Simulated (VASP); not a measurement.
# SiSn5 (F-43m) in VASP: further runs

The runs below take SiSn5 through single point, relaxation of cell and atoms, with PBE.

Everything below comes from runs of VASP 6.6.1. Logs are shortened: lines on timing, memory, paths and dates and some standing lists are left out, and cuts for length are marked.

## Step 1: The cell of the first run

The structure is cubic, space group F-43m (No. 216). Conventional cell: a = 8.769 Å, b = 8.769 Å, c = 8.769 Å, α = 90.00°, β = 90.00°, γ = 90.00°. Within 4.8 Å of Si (site symmetry -43m) lie 16 Sn at 3.63 to 3.80 Å. Within 4.1 Å of Sn (site symmetry 3m) lie 9 Sn at 3.09 to 3.64 Å and 3 Si at 3.63 Å. Within 4.8 Å of Sn (site symmetry -43m) lie 12 Sn at 3.64 Å and 4 Si at 3.80 Å.

The cell was generated, and may not be a known phase.

## Step 2: Single point, PBE

Contents of INCAR:

```
ALGO = Normal
EDIFF = 1E-6
ENCUT = 500
GGA = PE
GGA_COMPAT = False
ISIF = 2
ISMEAR = 0
LASPH = True
LCHARG = True
LELF = True
LREAL = False
LVHAR = True
LWAVE = False
NBANDS = 46
NELM = 120
PREC = Accurate
SIGMA = 0.2
```

Contents of KPOINTS:

```
k-points
0
Gamma
  3 3 3
```

Contents of POSCAR:

```
SiSn5
1.0
    0.0000000000      4.3844326771      4.3844326771
    4.3844326771      0.0000000000      4.3844326771
    4.3844326771      4.3844326771      0.0000000000
Si Sn
1 5
Direct
    0.2500000000      0.2500000000      0.2500000000
    0.6245517663      0.6245517663      0.6245517663
    0.6245517663      0.6245517663      0.1263447010
    0.6245517663      0.1263447010      0.6245517663
    0.1263447010      0.6245517663      0.6245517663
    0.0000000000      0.0000000000      0.0000000000
```

Potentials or basis: VASP PAW PBE potentials, release 64 (Si, Sn_d).

On the command line:

```bash
> cat potpaw_PBE.64/Si/POTCAR potpaw_PBE.64/Sn_d/POTCAR > POTCAR
> mpirun -np 1 vasp_std > vasp.out
```

OUTCAR:

```text
EDIFF = 1E-6
   ENCUT = 500
   GGA = PE
   ISIF = 2
   ISMEAR = 0
   LASPH = True
   LREAL = False
   NELM = 120
   PREC = Accurate

 ion  position               nearest neighbor table
   1  0.250  0.250  0.250-
   2  0.625  0.625  0.625-   3 3.09   4 3.09   5 3.09   5 3.11   4 3.11   3 3.11   6 3.64   6 3.64
                             6 3.64
   3  0.625  0.625  0.126-   2 3.09   4 3.09   5 3.09   4 3.11   5 3.11   2 3.11   6 3.64   6 3.64
                             6 3.64
   4  0.625  0.126  0.625-   2 3.09   3 3.09   5 3.09   5 3.11   3 3.11   2 3.11   6 3.64   6 3.64
                             6 3.64
   5  0.126  0.625  0.625-   2 3.09   3 3.09   4 3.09   4 3.11   3 3.11   2 3.11   6 3.64   6 3.64
                             6 3.64
   6  0.000  0.000  0.000-   3 3.64   4 3.64   3 3.64   5 3.64   4 3.64   5 3.64   2 3.64   2 3.64
                             2 3.64   3 3.64   4 3.64   5 3.64

  LATTYP: Found a face centered cubic cell.
 ALAT       =     8.7688653542

  Lattice vectors:

 A1 = (   0.0000000000,   4.3844326771,   4.3844326771)
 A2 = (   4.3844326771,   0.0000000000,   4.3844326771)
 A3 = (   4.3844326771,   4.3844326771,   0.0000000000)

Analysis of symmetry for initial positions (statically):
=====================================================================
 Subroutine PRICEL returns:
 Original cell was already a primitive cell.

 Routine SETGRP: Setting up the symmetry group for a
 face centered cubic supercell.

 Subroutine GETGRP returns: Found 24 space group operations
 (whereof 24 operations were pure point group operations)
 out of a pool of 48 trial point group operations.

The static configuration has the point symmetry T_d .

Analysis of symmetry for dynamics (positions and initial velocities):
=====================================================================
 Subroutine PRICEL returns:
 Original cell was already a primitive cell.

 Routine SETGRP: Setting up the symmetry group for a
 face centered cubic supercell.

 Subroutine GETGRP returns: Found 24 space group operations
 (whereof 24 operations were pure point group operations)
 out of a pool of 48 trial point group operations.

The dynamic configuration has the point symmetry T_d .

 Subroutine INISYM returns: Found 24 space group operations
 (whereof 24 operations are pure point group operations),
 and found     1 'primitive' translations

----------------------------------------------------------------------------------------

                                     Primitive cell

  volume of cell :     168.5661

  direct lattice vectors                    reciprocal lattice vectors
     0.000000000  4.384432677  4.384432677    -0.114039840  0.114039840  0.114039840
     4.384432677  0.000000000  4.384432677     0.114039840 -0.114039840  0.114039840
     4.384432677  4.384432677  0.000000000     0.114039840  0.114039840 -0.114039840

  length of vectors
     6.200524155  6.200524155  6.200524155     0.197522797  0.197522797  0.197522797

  position of ions in fractional coordinates (direct lattice)
     0.250000000  0.250000000  0.250000000
     0.624551766  0.624551766  0.624551766
     0.624551766  0.624551766  0.126344701
     0.624551766  0.126344701  0.624551766
     0.126344701  0.624551766  0.624551766
     0.000000000  0.000000000  0.000000000

  ion indices of the primitive-cell ions
   primitive index   ion index
                 1           1
                 2           2
                 3           3
                 4           4
                 5           5
                 6           6

----------------------------------------------------------------------------------------

 KPOINTS: k-points

Automatic generation of k-mesh.
 Grid dimensions read from file:
 generate k-points for:    3    3    3

 Generating k-lattice:

  Cartesian coordinates                     Fractional coordinates (reciprocal lattice)
    -0.038013280  0.038013280  0.038013280     0.333333333  0.000000000  0.000000000
     0.038013280 -0.038013280  0.038013280     0.000000000  0.333333333  0.000000000
     0.038013280  0.038013280 -0.038013280     0.000000000  0.000000000  0.333333333

  Length of vectors
     0.065840932  0.065840932  0.065840932

  Shift w.r.t. Gamma in fractional coordinates (k-lattice)
     0.000000000  0.000000000  0.000000000

 Subroutine IBZKPT returns following result:
 ===========================================

 Found      4 irreducible k-points:

 Following reciprocal coordinates:
            Coordinates               Weight
  0.000000  0.000000  0.000000      1.000000
  0.333333  0.000000  0.000000      8.000000
  0.333333  0.333333  0.000000      6.000000
 -0.333333  0.333333  0.000000     12.000000
   k-points           NKPTS =      4   k-points in BZ     NKDIM =      4   number of bands    NBANDS=     46
   number of dos      NEDOS =    301   number of ions     NIONS =      6
   total plane-waves  NPLWV = 110592
   dimension x,y,z NGX =    48 NGY =   48 NGZ =   48
   dimension x,y,z NGXF=    96 NGYF=   96 NGZF=   96
   ions per type =               1   5
   NGX,Y,Z   is equivalent  to a cutoff of  12.87, 12.87, 12.87 a.u.
   NGXF,Y,Z  is equivalent  to a cutoff of  25.74, 25.74, 25.74 a.u.
 SYSTEM =  unknown system
   PREC   = accura    normal or accurate (medium, high low for compatibility)
   ISTART =      0    job   : 0-new  1-cont  2-samecut
   ICHARG =      2    charge: 1-file 2-atom 10-const
   ISPIN  =      1    spin polarized calculation?
   LNONCOLLINEAR =      F non collinear calculations
   LSORBIT =      F    spin-orbit coupling
   LASPH  =      T    aspherical Exc in radial PAW
   ENCUT  =  500.0 eV  36.75 Ry    6.06 a.u.  11.30 11.30 11.30*2*pi/ulx,y,z
   NELM   =    120;   NELMIN=  2; NELMDL= -5     # of ELM steps
   EDIFF  = 0.1E-05   stopping-criterion for ELM
   LREAL  =      F    real-space projection
   EDIFFG = 0.1E-04   stopping-criterion for IOM
   NSW    =      0    number of steps for IOM
   IBRION =     -1    ionic relax: 0-MD 1-quasi-New 2-CG
   NFREE  =      0    steps in history (QN), initial steepest desc. (CG)
   ISIF   =      2    stress and relaxation
   ISYM   =      2    0-nonsym 1-usesym 2-fastsym
   POTIM  = 0.5000    time-step for ionic-motion
   TEBEG  =    0.0;   TEEND  =   0.0 temperature during run
   PSTRESS=    0.0 pullay stress
   NELECT =      74.0000    total number of electrons
   NUPDOWN=      -1.0000    fix difference up-down
   EMIN   =  10.00;   EMAX   =-10.00  energy-range for DOS
   EFERMI =   0.00;   METHOD = LEGACY
   ISMEAR =     0;   SIGMA  =   0.20  broadening in eV -4-tet -1-fermi 0-gaus
   EFERMI_NEDOS =   21; number of points for ismear=-14 and -15
   IALGO  =     38    algorithm
   IMIX   =      4    mixing-type and parameters
     AMIX     =   0.40;   BMIX     =  1.00
     AMIX_MAG =   1.60;   BMIX_MAG =  1.00
  volume/ion in A,a.u.               =      28.09       189.59
  Fermi-wavevector in a.u.,A,eV,Ry     =   1.244215  2.351225 21.062775  1.548070
  Thomas-Fermi vector in A             =   2.378491
   LORBIT       =      0    0 simple, 1 ext, 2 COOP (PROOUT), +10 PAW based schemes
   GGA     = PE    functional components
   LHFCALC =     F    Hartree Fock is set to
   AEXX    =    0.0000 exact exchange contribution
   IVDW    =     0    specifies the selected vdW correction
   LEPSILON=     F    determine dielectric tensor
   LRPA    =     F    only Hartree local field effects (RPA)
 non-spin polarized calculation
 Gauss-broadening in eV      SIGMA  =   0.20
  energy-cutoff  :      500.00
  volume of cell :      168.57
 maximum number of plane-waves:      4304
 NGX is ok and might be reduce to    48

 number of electron      73.9999968 magnetization

 Free energy of the ion-electron system (eV)
  ---------------------------------------------------
  ext. energy  EPLUGINS =         0.00000000
  ---------------------------------------------------
  free energy    TOTEN  =       -22.40145272 eV

  energy without entropy =      -22.34862772  energy(sigma->0) =      -22.37504022

 E-fermi :   6.8540     XC(G=0):  -9.9226

 val. band max:        6.7094376349   @ k =   0.3333   0.0000   0.0000
 cond. band min:       7.3131789403   @ k =   0.3333   0.0000   0.0000
 fundamental gap:      0.6037413054
 Fermi energy:         6.8539683977

 k-point     1 :       0.0000    0.0000    0.0000
  band No.  band energies     occupation
      1     -14.8072      2.00000
      2     -14.8072      2.00000
      3     -14.8059      2.00000
      4     -14.8059      2.00000
      5     -14.8059      2.00000
      6     -14.6676      2.00000
[... 38 lines left out ...]
     45      12.5747      0.00000
     46      12.5747      0.00000

 k-point     2 :       0.3333    0.0000    0.0000
  band No.  band energies     occupation
      1     -14.8078      2.00000
      2     -14.8078      2.00000
      3     -14.8065      2.00000
      4     -14.8060      2.00000
      5     -14.8060      2.00000
      6     -14.6242      2.00000
[... 38 lines left out ...]
     45      11.2418      0.00000
     46      11.6088      0.00000

 k-point     3 :       0.3333    0.3333    0.0000
  band No.  band energies     occupation
      1     -14.8082      2.00000
      2     -14.8079      2.00000
      3     -14.8068      2.00000
      4     -14.8068      2.00000
      5     -14.8054      2.00000
      6     -14.5977      2.00000
[... 38 lines left out ...]
     45      10.9791      0.00000
     46      11.3818      0.00000

 k-point     4 :      -0.3333    0.3333    0.0000
  band No.  band energies     occupation
      1     -14.8086      2.00000
      2     -14.8081      2.00000
      3     -14.8070      2.00000
      4     -14.8065      2.00000
      5     -14.8055      2.00000
      6     -14.5805      2.00000
[... 38 lines left out ...]
     45      10.2178      0.00000
     46      10.2899      0.00000

------------------------ aborting loop because EDIFF is reached ----------------------------------------

  FORCE on cell =-STRESS in cart. coord.  units (eV):
  Direction    XX          YY          ZZ          XY          YZ          ZX
  --------------------------------------------------------------------------------------
  -------------------------------------------------------------------------------------
  Total       -0.2484748     -0.2484748     -0.2484748     -0.0000000     -0.0000000     -0.0000000
  in kB       -2.3616890     -2.3616890     -2.3616890     -0.0000000     -0.0000000     -0.0000000
  external PRESSURE =      -2.3616890 kB  Pullay stress =       0.0000000 kB

 VOLUME and BASIS-vectors are now :
 -----------------------------------------------------------------------------
  energy-cutoff  :      500.00
  volume of cell :      168.57
      direct lattice vectors                 reciprocal lattice vectors
     0.000000000  4.384432677  4.384432677    -0.114039840  0.114039840  0.114039840
     4.384432677  0.000000000  4.384432677     0.114039840 -0.114039840  0.114039840
     4.384432677  4.384432677  0.000000000     0.114039840  0.114039840 -0.114039840

 POSITION                                       TOTAL-FORCE (eV/Angst)
 -----------------------------------------------------------------------------------
      2.19222      2.19222      2.19222        -0.000000     -0.000000     -0.000000
      5.47661      5.47661      5.47661         0.025136      0.025136      0.025136
      3.29226      3.29226      5.47661        -0.025136     -0.025136      0.025136
      3.29226      5.47661      3.29226        -0.025136      0.025136     -0.025136
      5.47661      3.29226      3.29226         0.025136     -0.025136     -0.025136
      0.00000      0.00000      0.00000        -0.000000     -0.000000     -0.000000
 -----------------------------------------------------------------------------------
    total drift:                                0.000001      0.000001      0.000001

  FREE ENERGIE OF THE ION-ELECTRON SYSTEM (eV)
  ---------------------------------------------------
  free  energy   TOTEN  =       -22.4014527172 eV

  energy  without entropy=      -22.3486277210  energy(sigma->0) =      -22.37504022
```

Run time: 37 s. Hardware: 1 thread of Intel Xeon (Emerald Rapids), shared host; peak memory 0.31 GiB.

Results:

| Property | Result |
| --- | --- |
| Free energy | -22.4015 eV |
| Pressure | -0.2 GPa |
| Largest force | 0.044 eV/Å |
| Band gap on the k mesh | zero (bands 37 and 38 overlap by 0.86 eV) |

Forces on the atoms (eV/Å):
```
Si   0.000  0.000  0.000
Sn   0.025  0.025  0.025
Sn  -0.025 -0.025  0.025
Sn  -0.025  0.025 -0.025
Sn   0.025 -0.025 -0.025
Sn   0.000  0.000  0.000
```

Caveat: the k points lie up to 0.41 Å⁻¹ apart, too coarse for converged energies and pressures of a metal; spin-orbit coupling is left out, which moves the levels of the heavy elements.

## Step 3: Single point, PBE

This run uses another cell than the first one, of 28.17 Å³/atom.

Contents of INCAR:

```
SYSTEM = SiSn5
PREC     = Accurate       ! precision mode
ENCUT    = 500            ! plane-wave cutoff, eV
EDIFF    = 1E-6           ! SCF threshold, eV
ISMEAR   = 0              ! smearing method
SIGMA    = 0.2            ! smearing width, eV
LREAL    = .False.        ! projectors in reciprocal space
LASPH    = .True.         ! aspherical terms in the spheres
NELM     = 120            ! most SCF steps
ALGO     = Normal         ! electronic algorithm
ISIF     = 2              ! what is computed and relaxed
LWAVE    = .False.        ! write WAVECAR
LCHARG   = .True.         ! write CHGCAR
GGA      = PE             ! functional
LELF     = .True.         ! ELF
LVHAR    = .True.       
NBANDS   = 46             ! bands
GGA_COMPAT= .False.
```

Contents of KPOINTS:

```
regular mesh
0
Gamma
  3 3 3
  0 0 0
```

Contents of POSCAR:

```
SiSn5
1.0
    0.0000000000      4.3883796724      4.3883796724
    4.3883796724      0.0000000000      4.3883796724
    4.3883796724      4.3883796724      0.0000000000
Si Sn
1 5
Direct
    0.7500000000      0.7500000000      0.7500000000
    0.3755289330      0.3755289330      0.3755289330
    0.3755289330      0.3755289330      0.8734132010
    0.3755289330      0.8734132010      0.3755289330
    0.8734132010      0.3755289330      0.3755289330
    0.0000000000      0.0000000000      0.0000000000
```

Potentials or basis: VASP PAW PBE potentials, release 64 (Si, Sn_d).

On the command line:

```bash
> cat potpaw_PBE.64/Si/POTCAR potpaw_PBE.64/Sn_d/POTCAR > POTCAR
> mpirun -np 1 vasp_std > vasp.out
```

It took 44 s on 1 thread of Intel Xeon (Emerald Rapids), shared host; peak memory 0.31 GiB.

The run converged. Its results:

* Free energy: -22.4004 eV
* Pressure: -0.3 GPa
* Largest force: 0.062 eV/Å
* Band gap on the k mesh: zero (bands 37 and 38 overlap by 0.86 eV)

Forces in eV/Å, atoms in the order of the input:
```
Si   0.000  0.000  0.000
Sn  -0.036 -0.036 -0.036
Sn   0.036  0.036 -0.036
Sn   0.036 -0.036  0.036
Sn  -0.036  0.036  0.036
Sn   0.000  0.000  0.000
```

Levels at points of the mesh, in eV from the Fermi level:
```csv
k point,band 35,band 36,band 37,band 38,band 39,band 40
"(0.00, 0.00, 0.00)",-3.27,-1.11,-1.11,-1.00,-1.00,-1.00
```

Caveat: the k points lie up to 0.41 Å⁻¹ apart, too coarse for converged energies and pressures of a metal; spin-orbit coupling is left out, which moves the levels of the heavy elements.

(Continued in part 2 of 2.)

The gap in the log of VASP goes by the Fermi energy; the results here count the filled bands.